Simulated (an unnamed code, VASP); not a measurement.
**MgF2 in VASP and in the unnamed code**

```
CELL_PARAMETERS angstrom
4.62202 0.00000 0.00000
0.00000 4.62202 0.00000
0.00000 0.00000 2.98519
ATOMIC_POSITIONS crystal
Mg 0.00000 0.00000 0.00000
Mg 0.50000 0.50000 0.50000
F 0.30199 0.30199 0.00000
F 0.19801 0.80199 0.50000
F 0.80199 0.19801 0.50000
F 0.69801 0.69801 0.00000
```

Change from the starting cell: uniaxial_z strain -2.0%.

Alike in both runs: task single point; functional r2SCAN; k mesh 6 × 6 × 8; no spin polarisation.

```csv
,VASP,unnamed code
version,VASP 6.6.1,unnamed code
potentials or method,"VASP PAW PBE potentials, release 64 (Mg, F)","plane waves, PAW"
plane-wave cutoff (eV),660,500
occupations,"gaussian, width 0.01 eV",fixed
valence electrons in the cell,32,48
```

|  | VASP | unnamed code | unnamed code less VASP |
| --- | --- | --- | --- |
| gap on the k mesh at the Fermi level (eV) | 8.21 | 8.24 | +0.036 |
| pressure (GPa) | 0.9 | 2.4 | +1.47 |
| traceless stress, the component that is largest in VASP (GPa) | 1.96 | 2.02 | +0.055 |
| rms of the force components (eV/Å) | 0.003 | 0.000 | -0.0031 |

VASP's potentials were made for PBE, not for r2SCAN. Atom by atom the forces differ by 0.003 eV/Å (rms over components). VASP's potentials hold 32 valence electrons a cell and the unnamed code's 48, so a difference there can come from the potentials and not from the codes.

Run times:

- unnamed code: 5.7 s of wall time on 2 threads of an AMD EPYC 7R13 (Zen 3), started by `dft run input.yaml --threads 2 --pin off --max-ram 20275MiB --backend cpu --events-out ev --progress --plain --runs-dir out`.

Each run was timed once on a shared host, so it is rough. A run may also have computed things that aren't shown. The unnamed code was a development build. These times show the scale of the cost.
